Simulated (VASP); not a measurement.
# GaF (P4/mmm) in VASP: notebook, part 2 of 2

VASP 6.6.1. Earlier steps stand in the parts before.

### Step 3. Single point, HSE06

This run uses another cell than the first one, of 15.69 Å³/atom.

Input file POSCAR:

```
GaF
1.0
    3.1238570595      0.0000000000      0.0000000000
    0.0000000000      3.1238570595      0.0000000000
    0.0000000000      0.0000000000      3.2146901544
Ga F
1 1
Direct
    0.0000000000      0.0000000000      0.0000000000
    0.5000000000      0.5000000000      0.5000000000
```

Input file INCAR.step1:

```
SYSTEM = GaF
  PREC = Accurate
  ENCUT = 520
  EDIFF = 1E-5
  ISMEAR = -1
  SIGMA = 0.05
  LREAL = .FALSE.
  LASPH = .TRUE.
  NELM = 120
  ALGO = Normal
  ISIF = 2
  LWAVE = .TRUE.
  LCHARG = .FALSE.
  NBANDS = 17
  GGA = PE
  GGA_COMPAT = .FALSE.
```

Input file INCAR.step2:

```
SYSTEM = GaF
  PREC = Accurate
  ENCUT = 520
  EDIFF = 1E-6
  ISMEAR = -1
  SIGMA = 0.05
  LREAL = .FALSE.
  LASPH = .TRUE.
  NELM = 120
  ALGO = Normal
  ISIF = 2
  LWAVE = .FALSE.
  LCHARG = .FALSE.
  GGA = PE
  LHFCALC = .TRUE.
  HFSCREEN = 0.2079
  PRECFOCK = Normal
  NBANDS = 17
  ISTART = 1
  GGA_COMPAT = .FALSE.
```

Input file KPOINTS:

```
regular mesh
0
G
  5 5 4
  0 0 0
```

Potentials or basis: VASP PAW PBE potentials, release 64 (Ga_d, F).

Started as:

```bash
$ cat potpaw_PBE.64/Ga_d/POTCAR potpaw_PBE.64/F/POTCAR > POTCAR
$ cp INCAR.step1 INCAR
$ mpirun -np 1 vasp_std > vasp.out
$ cp INCAR.step2 INCAR
$ mpirun -np 1 vasp_std > vasp.out
```

OUTCAR:

```text
SYSTEM = GaF
   PREC = Accurate
   ENCUT = 520
   EDIFF = 1E-6
   ISMEAR = -1
   LREAL = .FALSE.
   LASPH = .TRUE.
   NELM = 120
   ISIF = 2
   GGA = PE
   LHFCALC = .TRUE.
   HFSCREEN = 0.2079
   PRECFOCK = Normal
   ISTART = 1

 ion  position               nearest neighbor table
   1  0.000  0.000  0.000-
   2  0.500  0.500  0.500-

  LATTYP: Found a simple tetragonal cell.
 ALAT       =     3.1238570595
 C/A-ratio  =     1.0290772251

  Lattice vectors:

 A1 = (   3.1238570595,   0.0000000000,   0.0000000000)
 A2 = (   0.0000000000,   3.1238570595,   0.0000000000)
 A3 = (   0.0000000000,   0.0000000000,   3.2146901544)

Analysis of symmetry for initial positions (statically):
=====================================================================
 Subroutine PRICEL returns:
 Original cell was already a primitive cell.

 Routine SETGRP: Setting up the symmetry group for a
 simple tetragonal supercell.

 Subroutine GETGRP returns: Found 16 space group operations
 (whereof 16 operations were pure point group operations)
 out of a pool of 16 trial point group operations.

The static configuration has the point symmetry D_4h.

Analysis of symmetry for dynamics (positions and initial velocities):
=====================================================================
 Subroutine PRICEL returns:
 Original cell was already a primitive cell.

 Routine SETGRP: Setting up the symmetry group for a
 simple tetragonal supercell.

 Subroutine GETGRP returns: Found 16 space group operations
 (whereof 16 operations were pure point group operations)
 out of a pool of 16 trial point group operations.

[... 112 lines left out ...]
     AMIX     =   0.40;   BMIX     =  1.00
     AMIX_MAG =   1.60;   BMIX_MAG =  1.00
  volume/ion in A,a.u.               =      15.69       105.85
  Fermi-wavevector in a.u.,A,eV,Ry     =   1.409000  2.662624 27.011391  1.985281
  Thomas-Fermi vector in A             =   2.531101
   LORBIT       =      0    0 simple, 1 ext, 2 COOP (PROOUT), +10 PAW based schemes
   GGA     = PE    functional components
   LHFCALC =     T    Hartree Fock is set to
   PRECFOCK=normal    Normal, Fast or Accurate (Low or Medium for compatibility)
   ENCUT4O =  -1.0   cutoff for four orbital integrals eV
   NKREDX  =     1    reduce k-point grid by
   NKREDY  =     1    reduce k-point grid by
   NKREDZ  =     1    reduce k-point grid by
   AEXX    =    0.2500 exact exchange contribution
   HFSCREEN=    0.2079 screening length (either q_TF or 0.3 A-1)
   HFSCREENC=   0.2079 screening length for correlation (either q_TF or 0.3 A-1)
   ENCUTFOCK=  -1.0 apply spherical cutoff to Coloumb kernel
   IVDW    =     0    specifies the selected vdW correction
   LEPSILON=     F    determine dielectric tensor
   LRPA    =     F    only Hartree local field effects (RPA)
 non-spin polarized calculation
  energy-cutoff  :      520.00
  volume of cell :       31.37
 maximum number of plane-waves:       856
 NGX is ok and might be reduce to    24
  NGX = 18; NGY = 18; NGZ = 18

 number of electron      19.9999995 magnetization

 Free energy of the ion-electron system (eV)
  ---------------------------------------------------
  ext. energy  EPLUGINS =         0.00000000
  ---------------------------------------------------
  free energy    TOTEN  =        -9.17665279 eV

  energy without entropy =       -9.17665279  energy(sigma->0) =       -9.17665279

 E-fermi :   2.5066     XC(G=0):  -8.3380

 val. band max:        1.5603395866   @ k =   0.4000   0.4000   0.5000
 cond. band min:       3.3825508301   @ k =   0.0000   0.0000   0.5000
 fundamental gap:      1.8222112435
 Fermi energy:         2.5065670608

 k-point     1 :       0.0000    0.0000    0.0000
  band No.  band energies     occupation
      1     -22.6320      2.00000
      2     -14.6442      2.00000
      3     -14.6328      2.00000
      4     -14.4853      2.00000
      5     -14.4853      2.00000
      6     -14.4769      2.00000
[... 337 lines left out ...]
      4     -14.5711      2.00000
      5     -14.4498      2.00000
      6     -14.4463      2.00000
[... 9 lines left out ...]
     16      15.7146      0.00000
     17      25.0569      0.00000

------------------------ aborting loop because EDIFF is reached ----------------------------------------

  FORCE on cell =-STRESS in cart. coord.  units (eV):
  Direction    XX          YY          ZZ          XY          YZ          ZX
  --------------------------------------------------------------------------------------
  -------------------------------------------------------------------------------------
  Total        0.0006907      0.0006907     -0.0073495      0.0000000      0.0000000      0.0000000
  in kB        0.0352739      0.0352739     -0.3753574      0.0000000      0.0000000      0.0000000
  external PRESSURE =      -0.1016032 kB  Pullay stress =       0.0000000 kB

 VOLUME and BASIS-vectors are now :
 -----------------------------------------------------------------------------
  energy-cutoff  :      520.00
  volume of cell :       31.37
      direct lattice vectors                 reciprocal lattice vectors
     3.123857060  0.000000000  0.000000000     0.320117080  0.000000000  0.000000000
     0.000000000  3.123857060  0.000000000     0.000000000  0.320117080  0.000000000
     0.000000000  0.000000000  3.214690154     0.000000000  0.000000000  0.311071970

 POSITION                                       TOTAL-FORCE (eV/Angst)
 -----------------------------------------------------------------------------------
      0.00000      0.00000      0.00000         0.000000      0.000000      0.000000
      1.56193      1.56193      1.60735         0.000000      0.000000      0.000000
 -----------------------------------------------------------------------------------
    total drift:                               -0.000000      0.000000      0.000000

  FREE ENERGIE OF THE ION-ELECTRON SYSTEM (eV)
  ---------------------------------------------------
  free  energy   TOTEN  =        -9.1766527946 eV

  energy  without entropy=       -9.1766527936  energy(sigma->0) =       -9.17665279
```

OSZICAR.step1:

```text
N       E                     dE             d eps       ncg     rms          rms(c)
DAV:   1     0.114521676290E+03    0.11452E+03   -0.10792E+04   684   0.191E+03
DAV:   2     0.936492422998E-01   -0.11443E+03   -0.10696E+03   676   0.333E+02
DAV:   3    -0.839358650522E+01   -0.84872E+01   -0.84519E+01   693   0.814E+01
DAV:   4    -0.849626084847E+01   -0.10267E+00   -0.10264E+00   706   0.914E+00
DAV:   5    -0.849777716391E+01   -0.15163E-02   -0.15163E-02   744   0.102E+00    0.567E+00
DAV:   6    -0.749560135919E+01    0.10022E+01   -0.38173E+00   667   0.161E+01    0.236E+00
DAV:   7    -0.745314574878E+01    0.42456E-01   -0.26920E-01   646   0.385E+00    0.101E+00
DAV:   8    -0.743494722066E+01    0.18199E-01   -0.82908E-02   711   0.242E+00    0.331E-01
DAV:   9    -0.743329737476E+01    0.16498E-02   -0.61852E-03   698   0.574E-01    0.846E-02
DAV:  10    -0.743353760227E+01   -0.24023E-03   -0.27500E-04   706   0.187E-01    0.304E-02
DAV:  11    -0.743351472753E+01    0.22875E-04   -0.63543E-05   713   0.850E-02    0.567E-03
DAV:  12    -0.743351519974E+01   -0.47221E-06   -0.45265E-06   370   0.190E-02
   1 F= -.74335152E+01 E0= -.74335151E+01  d E =-.140842E-06
```

Wall time 20 min (1 thread of Oxide Virtual Turin-like, shared host); peak memory 0.22 GiB.

Results:

| Quantity | Value |
| --- | --- |
| Free energy | -9.1767 eV |
| Pressure | 0.0 GPa |
| Band gap on the k mesh | 1.82 eV (least direct gap 2.26 eV) |

Caveat: the k points lie up to 0.49 Å⁻¹ apart; the PAW data sets were made with another functional, which shifts forces and pressure a little. A k mesh can miss the band edges.
